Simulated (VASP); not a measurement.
Here is a VASP 6.6.1 calculation.

INCAR

```
ALGO     = Normal         # electronic algorithm
EDIFF    = 1E-6           # SCF threshold, eV
EDIFFG   = -0.005         # ionic threshold
ENCUT    = 600            # plane-wave cutoff, eV
GGA      = CA             # functional
IBRION   = 2              # ionic algorithm
ISIF     = 3              # what is computed and relaxed
ISMEAR   = -1             # smearing method
LASPH    = True           # aspherical terms in the spheres
LCHARG   = False          # write CHGCAR
LREAL    = False          # projectors in reciprocal space
LWAVE    = False          # write WAVECAR
NELM     = 60             # most SCF steps
NSW      = 32             # ionic steps
PREC     = Accurate       # precision mode
PSTRESS  = 1500.0       
SIGMA    = 0.05           # smearing width, eV
```

File KPOINTS:

```
k-points
0
Gamma
  16 16 16
```

Contents of POSCAR:

```
I
1.0
   -2.4835587805      2.4835587805      1.3138901639
    2.4835587805     -2.4835587805      1.3138901639
    2.4835587805      2.4835587805     -1.3138901639
I
2
Direct
   -0.3750000000     -0.1250000000     -0.2500000000
    0.3750000000      0.1250000000      0.2500000000
```

Potentials or basis: VASP PAW LDA potentials, release 64 (I).

Launch:

```bash
$ cat potpaw_LDA.64/I/POTCAR > POTCAR
$ mpirun -np 1 vasp_std > vasp.out
```

(1) Estimate the relaxed cell.

(2) What does it give for the relaxed volume?

(3) Estimate the band gap on the k mesh.

(4) Estimate the space group after relaxing (to 0.1 Å).

## Answers

(1) a = 3.751 Å, b = 3.751 Å, c = 3.751 Å, α = 97.05°, β = 97.05°, γ = 138.98°.

(2) 16.23 Å³/atom.

(3) zero (bands 7 and 8 overlap by 8.81 eV).

(4) I4_1/amd (No. 141).

Caveat: the cell is relaxed towards a set pressure, so the run minimises the enthalpy, not the energy; spin-orbit coupling is left out, which moves the levels of the heavy elements.

Timing: the LDA cell relaxation behind this (2 atoms in its input) took 5.5 min (wall time) on one MPI rank of Intel Xeon 8481C. The host was shared, so the time is rough.
